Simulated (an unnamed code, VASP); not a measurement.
## One calculation of Zr2N, two programs

```xyz
6
Lattice="5.3680 0.0000 0.0000 0.0000 5.3680 0.0000 0.0000 0.0000 3.2749" Properties=species:S:1:pos:R:3 pbc="T T T"
Zr    1.5896    1.5896    0.0000
Zr    3.7784    3.7784    0.0000
Zr    4.2737    1.0944    1.6374
Zr    1.0944    4.2737    1.6374
N     0.0000    0.0000    0.0000
N     2.6840    2.6840    1.6374
```

Alike in both runs: functional PBEsol; k mesh 8 × 8 × 12; occupations gaussian, width 0.1 eV; no spin polarisation.

The unnamed code relaxed the structure, and its values are those at the end. VASP's run is a single point on that final structure, the one shown.

|  | VASP | unnamed code |
| --- | --- | --- |
| version | VASP 6.6.1 | unnamed code |
| potentials or method | VASP PAW PBE potentials, release 64 (Zr_sv, N) | scalar-relativistic, plane waves, PAW |
| plane-wave cutoff (eV) | 520 | 420 |
| valence electrons in the cell | 58 | 58 |

The unnamed code gave:

* gap on the k mesh at the Fermi level (eV): none
* pressure (GPa): 0.0
* rms of the force components (eV/Å): 0.004

**Question.** Estimate VASP's values.

**Answer.** gap on the k mesh at the Fermi level (eV): none; pressure (GPa): 0.2; rms of the force components (eV/Å): 0.001.

VASP's potentials were made for PBE, not for PBEsol. A gap of «none» marks a metal or a gap that the smearing closes.

Time and hardware:

- unnamed code: 90 s of wall time on 1 thread of an Arm Neoverse V1, started by `dft run input.yaml --threads 1 --pin off --max-ram 2560MiB --backend cpu --events-out ev --progress --plain --runs-dir out`.

Each run was timed once on a shared host, so it is rough. The unnamed code's time covers its whole relaxation, of 4 steps. The unnamed code was a development build.
